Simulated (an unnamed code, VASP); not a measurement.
**C in VASP and in the unnamed code**

Contents of INCAR:

```
SYSTEM = C
ALGO = Normal
EDIFF = 1E-7
EDIFFG = -0.04
ENCUT = 910
GGA = PE
GGA_COMPAT = .FALSE.
IBRION = 2
ISIF = 3
ISMEAR = 0
LASPH = .TRUE.
LCHARG = .FALSE.
LREAL = .FALSE.
LWAVE = .FALSE.
NELM = 120
NELMIN = 4
NSW = 90
PREC = Accurate
SIGMA = 0.1
```

KPOINTS

```
k-points
0
G
  10 10 10
  0 0 0
```

The input POSCAR:

```
C
1.0
   -1.2309364123      1.2309364123      1.8726901807
    1.2309364123     -1.2309364123      1.8726901807
    1.2309364123      1.2309364123     -1.8726901807
C
1
Direct
    0.0000000000      0.0000000000      0.0000000000
```

Input for the unnamed code:

```yaml
crystal:
  lattice:
    - [-1.2309364123, 1.2309364123, 1.8726901807]
    - [1.2309364123, -1.2309364123, 1.8726901807]
    - [1.2309364123, 1.2309364123, -1.8726901807]
  atoms:
    - { symbol: C, position: [0.0, 0.0, 0.0] }
basis:
  ecutwfc: 420
kpoints:
  mp_grid: { grid: [10, 10, 10] }
hamiltonian:
  xc: pbe
scf:
  occupations: { method: gaussian, width: 0.1 }
  lower_state_search: "off"
output:
  forces: true
  stress: true
  eigenvalues: true
relax:
  adjacent_minimum: "off"
  f_tol: 0.04
  max_steps: 70
  cell: { stress_tol: 0.4 }
```

Alike in both runs: task relaxation of cell and atoms; functional PBE; k mesh 10 × 10 × 10; occupations gaussian, width 0.1 eV; no spin polarisation.

|  | VASP | unnamed code |
| --- | --- | --- |
| version | VASP 6.6.1 | unnamed code |
| potentials or method | VASP PAW PBE potentials, release 64 (C_h), cutoff 910 eV | scalar-relativistic, plane waves, PAW |
| valence electrons in the cell | 4 | 4 |

The unnamed code gave:

| Property | Result |
| --- | --- |
| gap on the k mesh at the Fermi level, each at its own relaxed structure (eV) | none |
| relaxed volume (Å³/atom) | 9.73 |
| relaxed cell length with the largest relative difference (Å) | 3.902 |

Problem. What did VASP give for the same quantities?

Solution. gap on the k mesh at the Fermi level, each at its own relaxed structure (eV): none; relaxed volume (Å³/atom): 7.20; relaxed cell length with the largest relative difference (Å): 3.000.

A gap of «none» marks a metal or a gap that the smearing closes. One of these differences is far larger than is usual between the two programs; its cause wasn't traced.

The k mesh is coarse, so the values compare programs but aren't converged. Noted on VASP's run: the cutoff is short for stress, so the pressure is rough; the volume moved by over 15 %.
